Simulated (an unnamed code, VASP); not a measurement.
**Two plane-wave programs on SnO2**

```
Sn O
1.0
     5.08740    0.00000    0.00000
     0.00000    5.08741    0.00000
     0.00000    0.00000    3.14910
Sn O
2 4
Direct
  0.50000 0.50000 0.50000
  0.00000 0.00000 0.00000
  0.30986 0.30987 0.00000
  0.80986 0.19013 0.50000
  0.19014 0.80987 0.50000
  0.69014 0.69013 0.00000
```

Alike in both runs: functional PBE; k mesh 6 × 6 × 10; occupations gaussian, width 0.05 eV; no spin polarisation.

The unnamed code relaxed the structure, and its values are those at the end. VASP's run is a single point on that final structure, the one shown.

|  | VASP | unnamed code |
| --- | --- | --- |
| version | VASP 6.6.1 | unnamed code |
| potentials or method | VASP PAW PBE potentials, release 64 (Sn_d, O) | scalar-relativistic, plane waves, PAW |
| plane-wave cutoff (eV) | 520 | 520 |
| valence electrons in the cell | 52 | 52 |

The unnamed code gave:

- gap on the k mesh at the Fermi level (eV): 0.42
- least direct gap on the mesh (eV): 0.42
- pressure (GPa): -7.3
- rms of the force components (eV/Å): 0.002

Task: Estimate VASP's values.

Result: gap on the k mesh at the Fermi level (eV): 0.40; least direct gap on the mesh (eV): 0.40; pressure (GPa): -6.8; rms of the force components (eV/Å): 0.023.

The functional is the same, so the differences come from potentials, cutoffs and numerics. The unnamed code's warnings: stress scf threshold loose.

Cost of the runs:

|  | unnamed code | VASP |
| --- | --- | --- |
| wall time | 10 s | not given |
| run on | 2 threads | 1 core |
| processor | AMD EPYC 9R45 (Zen 5) | Intel Xeon Platinum 8559C (Emerald Rapids) |
| launch command | `dft run input.yaml --threads 2 --pin off --max-ram 4096MiB --backend cpu --events-out ev --progress --plain --runs-dir out` | `mpirun -np 1 vasp_std > vasp.out` |

Each time is that of a single run on a host shared with other jobs, which can slow it. The unnamed code's time covers its whole relaxation, of 4 steps. The unnamed code was a development build. These times show the scale of the cost.
